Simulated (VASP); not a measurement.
# NaCl (Fm-3m) in VASP: single point with HSE06

Aim: the single point of NaCl with HSE06.

Program: VASP 6.6.1. These are calculated values, not measurements. Logs are shortened: lines on timing, memory, paths and dates and some standing lists are left out, and cuts for length are marked.

## (1) The cell of the first run

The structure is cubic, space group Fm-3m (No. 225). Conventional cell: a = 5.718 Å, b = 5.718 Å, c = 5.718 Å, α = 90.00°, β = 90.00°, γ = 90.00°. Na (site symmetry m-3m) has 6 Cl at 2.86 Å within 3.8 Å. Cl (site symmetry m-3m) has 6 Na at 2.86 Å within 3.8 Å.

## (2) Single point, HSE06 (strain +2.0%)

POSCAR reads:

```
NaCl
1.0
    0.0000000000      2.8587528019      2.8587528019
    2.8587528019      0.0000000000      2.8587528019
    2.8587528019      2.8587528019      0.0000000000
Na Cl
1 1
Direct
    0.0000000000      0.0000000000      0.0000000000
    0.5000000000      0.5000000000      0.5000000000
```

INCAR.step1 reads:

```
SYSTEM = NaCl
ALGO     = Normal         ! electronic algorithm
EDIFF    = 1E-5           ! SCF threshold, eV
ENCUT    = 520            ! plane-wave cutoff, eV
GGA      = PE             ! functional
ISIF     = 2              ! what is computed and relaxed
ISMEAR   = 0              ! smearing method
LASPH    = .TRUE.         ! aspherical terms in the spheres
LREAL    = .FALSE.        ! projectors in reciprocal space
LWAVE    = .TRUE.         ! write WAVECAR
NBANDS   = 14             ! bands
NELM     = 60             ! most SCF steps
PREC     = Accurate       ! precision mode
SIGMA    = 0.01           ! smearing width, eV
```

INCAR.step2 reads:

```
SYSTEM = NaCl
ALGO     = Normal         ! electronic algorithm
EDIFF    = 1E-7           ! SCF threshold, eV
ENCUT    = 520            ! plane-wave cutoff, eV
GGA      = PE             ! functional
HFSCREEN = 0.2079         ! screening, 1/A
ISIF     = 2              ! what is computed and relaxed
ISMEAR   = 0              ! smearing method
ISTART   = 1            
LASPH    = .TRUE.         ! aspherical terms in the spheres
LCHARG   = .TRUE.         ! write CHGCAR
LELF     = .TRUE.         ! ELF
LHFCALC  = .TRUE.         ! exact exchange
LREAL    = .FALSE.        ! projectors in reciprocal space
LVHAR    = .TRUE.       
LWAVE    = .FALSE.        ! write WAVECAR
NBANDS   = 14             ! bands
NELM     = 60             ! most SCF steps
PREC     = Accurate       ! precision mode
PRECFOCK = Normal       
SIGMA    = 0.01           ! smearing width, eV
```

KPOINTS reads:

```
k-points
0
G
  6 6 6
  0 0 0
```

Potentials or basis: VASP PAW PBE potentials, release 64 (Na_pv, Cl).

Run with:

```console
$ cat potpaw_PBE.64/Na_pv/POTCAR potpaw_PBE.64/Cl/POTCAR > POTCAR
$ cp INCAR.step1 INCAR
$ mpirun -np 1 vasp_std > vasp.out
$ cp INCAR.step2 INCAR
$ mpirun -np 1 vasp_std > vasp.out
```

OUTCAR:

```text
SYSTEM = NaCl
   EDIFF = 1E-7
   ENCUT = 520
   GGA = PE
   HFSCREEN = 0.2079
   ISIF = 2
   ISMEAR = 0
   ISTART = 1
   LASPH = .TRUE.
   LHFCALC = .TRUE.
   LREAL = .FALSE.
   NELM = 60
   PREC = Accurate
   PRECFOCK = Normal

 ion  position               nearest neighbor table
   1  0.000  0.000  0.000-
   2  0.500  0.500  0.500-

  LATTYP: Found a face centered cubic cell.
 ALAT       =     5.7175056038

  Lattice vectors:

 A1 = (   0.0000000000,   2.8587528019,   2.8587528019)
 A2 = (   2.8587528019,   0.0000000000,   2.8587528019)
 A3 = (   2.8587528019,   2.8587528019,   0.0000000000)

Analysis of symmetry for initial positions (statically):
=====================================================================
 Subroutine PRICEL returns:
 Original cell was already a primitive cell.

 Routine SETGRP: Setting up the symmetry group for a
 face centered cubic supercell.

 Subroutine GETGRP returns: Found 48 space group operations
 (whereof 48 operations were pure point group operations)
 out of a pool of 48 trial point group operations.

The static configuration has the point symmetry O_h .

Analysis of symmetry for dynamics (positions and initial velocities):
=====================================================================
 Subroutine PRICEL returns:
 Original cell was already a primitive cell.

 Routine SETGRP: Setting up the symmetry group for a
 face centered cubic supercell.

 Subroutine GETGRP returns: Found 48 space group operations
 (whereof 48 operations were pure point group operations)
 out of a pool of 48 trial point group operations.

The dynamic configuration has the point symmetry O_h .

 Subroutine INISYM returns: Found 48 space group operations
 (whereof 48 operations are pure point group operations),
 and found     1 'primitive' translations

----------------------------------------------------------------------------------------

                                     Primitive cell

  volume of cell :      46.7261

  direct lattice vectors                    reciprocal lattice vectors
     0.000000000  2.858752802  2.858752802    -0.174901446  0.174901446  0.174901446
     2.858752802  0.000000000  2.858752802     0.174901446 -0.174901446  0.174901446
     2.858752802  2.858752802  0.000000000     0.174901446  0.174901446 -0.174901446

  length of vectors
     4.042886984  4.042886984  4.042886984     0.302938192  0.302938192  0.302938192

  position of ions in fractional coordinates (direct lattice)
     0.000000000  0.000000000  0.000000000
     0.500000000  0.500000000  0.500000000

  ion indices of the primitive-cell ions
   primitive index   ion index
                 1           1
                 2           2

----------------------------------------------------------------------------------------

 KPOINTS: k-points

Automatic generation of k-mesh.
 Grid dimensions read from file:
 generate k-points for:    6    6    6

 Generating k-lattice:

  Cartesian coordinates                     Fractional coordinates (reciprocal lattice)
    -0.029150241  0.029150241  0.029150241     0.166666667  0.000000000  0.000000000
     0.029150241 -0.029150241  0.029150241     0.000000000  0.166666667  0.000000000
     0.029150241  0.029150241 -0.029150241     0.000000000  0.000000000  0.166666667

  Length of vectors
     0.050489699  0.050489699  0.050489699

  Shift w.r.t. Gamma in fractional coordinates (k-lattice)
     0.000000000  0.000000000  0.000000000

 Subroutine IBZKPT returns following result:
 ===========================================

 Found     16 irreducible k-points:

 Following reciprocal coordinates:
            Coordinates               Weight
  0.000000  0.000000  0.000000      1.000000
  0.166667  0.000000  0.000000      8.000000
  0.333333  0.000000  0.000000      8.000000
  0.500000  0.000000  0.000000      4.000000
  0.166667  0.166667  0.000000      6.000000
  0.333333  0.166667  0.000000     24.000000
[... 8 lines left out ...]
 -0.333333  0.333333  0.166667     24.000000
 -0.333333  0.500000  0.166667     12.000000
   k-points           NKPTS =     16   k-points in BZ     NKDIM =    216   number of bands    NBANDS=     14
   number of dos      NEDOS =    301   number of ions     NIONS =      2
   total plane-waves  NPLWV =  27000
   dimension x,y,z NGX =    30 NGY =   30 NGZ =   30
   dimension x,y,z NGXF=    60 NGYF=   60 NGZF=   60
   ions per type =               1   1
   NGX,Y,Z   is equivalent  to a cutoff of  12.34, 12.34, 12.34 a.u.
   NGXF,Y,Z  is equivalent  to a cutoff of  24.67, 24.67, 24.67 a.u.
 SYSTEM =  NaCl
   PREC   = accura    normal or accurate (medium, high low for compatibility)
   ISTART =      1    job   : 0-new  1-cont  2-samecut
   ICHARG =      0    charge: 1-file 2-atom 10-const
   ISPIN  =      1    spin polarized calculation?
   LNONCOLLINEAR =      F non collinear calculations
   LSORBIT =      F    spin-orbit coupling
   LASPH  =      T    aspherical Exc in radial PAW
   ENCUT  =  520.0 eV  38.22 Ry    6.18 a.u.   7.52  7.52  7.52*2*pi/ulx,y,z
   NELM   =     60;   NELMIN=  2; NELMDL=  0     # of ELM steps
   EDIFF  = 0.1E-06   stopping-criterion for ELM
   LREAL  =      F    real-space projection
   EDIFFG = 0.1E-05   stopping-criterion for IOM
   NSW    =      0    number of steps for IOM
   IBRION =     -1    ionic relax: 0-MD 1-quasi-New 2-CG
   NFREE  =      0    steps in history (QN), initial steepest desc. (CG)
   ISIF   =      2    stress and relaxation
   ISYM   =      3    0-nonsym 1-usesym 2-fastsym
   POTIM  = 0.5000    time-step for ionic-motion
   TEBEG  =    0.0;   TEEND  =   0.0 temperature during run
   PSTRESS=    0.0 pullay stress
   NELECT =      14.0000    total number of electrons
   NUPDOWN=      -1.0000    fix difference up-down
   EMIN   =  10.00;   EMAX   =-10.00  energy-range for DOS
   EFERMI =   0.00;   METHOD = LEGACY
   ISMEAR =     0;   SIGMA  =   0.01  broadening in eV -4-tet -1-fermi 0-gaus
   EFERMI_NEDOS =   21; number of points for ismear=-14 and -15
   IALGO  =     38    algorithm
   IMIX   =      1    mixing-type and parameters
     AMIX     =   0.40;   BMIX     =  1.00
     AMIX_MAG =   1.60;   BMIX_MAG =  1.00
  volume/ion in A,a.u.               =      23.36       157.66
  Fermi-wavevector in a.u.,A,eV,Ry     =   1.095463  2.070124 16.327514  1.200038
  Thomas-Fermi vector in A             =   2.231787
   LORBIT       =      0    0 simple, 1 ext, 2 COOP (PROOUT), +10 PAW based schemes
   GGA     = PE    functional components
   LHFCALC =     T    Hartree Fock is set to
   PRECFOCK=normal    Normal, Fast or Accurate (Low or Medium for compatibility)
   ENCUT4O =  -1.0   cutoff for four orbital integrals eV
   NKREDX  =     1    reduce k-point grid by
   NKREDY  =     1    reduce k-point grid by
   NKREDZ  =     1    reduce k-point grid by
   AEXX    =    0.2500 exact exchange contribution
   HFSCREEN=    0.2079 screening length (either q_TF or 0.3 A-1)
   HFSCREENC=   0.2079 screening length for correlation (either q_TF or 0.3 A-1)
   ENCUTFOCK=  -1.0 apply spherical cutoff to Coloumb kernel
   IVDW    =     0    specifies the selected vdW correction
   LEPSILON=     F    determine dielectric tensor
   LRPA    =     F    only Hartree local field effects (RPA)
 non-spin polarized calculation
 Gauss-broadening in eV      SIGMA  =   0.01
  energy-cutoff  :      520.00
  volume of cell :       46.73
 maximum number of plane-waves:      1278
  NGX = 24; NGY = 24; NGZ = 24

 number of electron      13.9999994 magnetization

 Free energy of the ion-electron system (eV)
  ---------------------------------------------------
  ext. energy  EPLUGINS =         0.00000000
  ---------------------------------------------------
  free energy    TOTEN  =        -7.87499098 eV

  energy without entropy =       -7.87499098  energy(sigma->0) =       -7.87499098

 E-fermi :  -1.7905     XC(G=0):  -6.6593

 val. band max:       -1.9497553282   @ k =   0.0000   0.0000   0.0000
 cond. band min:       4.3580217840   @ k =   0.0000   0.0000   0.0000
 fundamental gap:      6.3077771122
 Fermi energy:        -1.7904660380

 k-point     1 :       0.0000    0.0000    0.0000
  band No.  band energies     occupation
      1     -24.9202      2.00000
      2     -24.9202      2.00000
      3     -24.9202      2.00000
      4     -15.7050      2.00000
      5      -1.9498      2.00000
      6      -1.9498      2.00000
      7      -1.9498      2.00000
      8       4.3580      0.00000
      9      10.6086      0.00000
     10      10.6086      0.00000
     11      10.6086      0.00000
     12      12.8801      0.00000
     13      12.8801      0.00000
     14      14.1299      0.00000

 k-point     2 :       0.1667    0.0000    0.0000
  band No.  band energies     occupation
      1     -24.9259      2.00000
      2     -24.9206      2.00000
      3     -24.9206      2.00000
      4     -15.6279      2.00000
      5      -2.5281      2.00000
      6      -2.0176      2.00000
      7      -2.0176      2.00000
      8       5.1602      0.00000
      9       9.7547      0.00000
     10      10.8881      0.00000
     11      10.8881      0.00000
     12      12.5067      0.00000
     13      12.5067      0.00000
     14      15.2539      0.00000

 k-point     3 :       0.3333    0.0000    0.0000
  band No.  band energies     occupation
      1     -24.9371      2.00000
      2     -24.9212      2.00000
      3     -24.9212      2.00000
      4     -15.4675      2.00000
      5      -3.4596      2.00000
      6      -2.1477      2.00000
      7      -2.1476      2.00000
      8       6.3328      0.00000
      9       9.4343      0.00000
     10      10.6759      0.00000
     11      10.6759      0.00000
     12      13.5901      0.00000
     13      13.5901      0.00000
     14      14.5612      0.00000
[... 188 lines left out ...]
 k-point    15 :      -0.3333    0.3333    0.1667
  band No.  band energies     occupation
      1     -24.9356      2.00000
      2     -24.9288      2.00000
      3     -24.9248      2.00000
      4     -15.3338      2.00000
      5      -3.4083      2.00000
      6      -2.9253      2.00000
      7      -2.4759      2.00000
      8       8.2521      0.00000
      9       8.5397      0.00000
     10       9.3353      0.00000
     11      11.3005      0.00000
     12      13.6918      0.00000
     13      15.0986      0.00000
     14      16.2889      0.00000

 k-point    16 :      -0.3333    0.5000    0.1667
  band No.  band energies     occupation
      1     -24.9335      2.00000
      2     -24.9289      2.00000
      3     -24.9275      2.00000
      4     -15.3203      2.00000
      5      -3.3835      2.00000
      6      -2.8580      2.00000
      7      -2.6560      2.00000
      8       7.7602      0.00000
      9       8.2771      0.00000
     10       9.8482      0.00000
     11      11.4760      0.00000
     12      14.5857      0.00000
     13      15.7929      0.00000
     14      15.8583      0.00000

------------------------ aborting loop because EDIFF is reached ----------------------------------------

  FORCE on cell =-STRESS in cart. coord.  units (eV):
  Direction    XX          YY          ZZ          XY          YZ          ZX
  --------------------------------------------------------------------------------------
  -------------------------------------------------------------------------------------
  Total       -0.2246615     -0.2246615     -0.2246615      0.0000000      0.0000000      0.0000000
  in kB       -7.7033467     -7.7033467     -7.7033467      0.0000000      0.0000000      0.0000000
  external PRESSURE =      -7.7033467 kB  Pullay stress =       0.0000000 kB

 VOLUME and BASIS-vectors are now :
 -----------------------------------------------------------------------------
  energy-cutoff  :      520.00
  volume of cell :       46.73
      direct lattice vectors                 reciprocal lattice vectors
     0.000000000  2.858752802  2.858752802    -0.174901446  0.174901446  0.174901446
     2.858752802  0.000000000  2.858752802     0.174901446 -0.174901446  0.174901446
     2.858752802  2.858752802  0.000000000     0.174901446  0.174901446 -0.174901446

 POSITION                                       TOTAL-FORCE (eV/Angst)
 -----------------------------------------------------------------------------------
      0.00000      0.00000      0.00000        -0.000000      0.000000     -0.000000
      2.85875      2.85875      2.85875         0.000000     -0.000000      0.000000
 -----------------------------------------------------------------------------------
    total drift:                               -0.000001     -0.000001     -0.000001

  FREE ENERGIE OF THE ION-ELECTRON SYSTEM (eV)
  ---------------------------------------------------
  free  energy   TOTEN  =        -7.8749909832 eV

  energy  without entropy=       -7.8749909832  energy(sigma->0) =       -7.87499098
```

Run time: 33 min. Hardware: 1 thread of Intel Xeon Platinum 8375C at 2.90GHz (Ice Lake), shared host; peak memory 0.28 GiB.

Results:

```yaml
Free_energy: -7.8750 eV
Pressure: -0.8 GPa
Band_gap_on_the_k_mesh: 6.31 eV
```

Caveat: the cell differs from its parent crystal (strain +2.0%); the PAW data sets were made with another functional, which shifts forces and pressure a little.
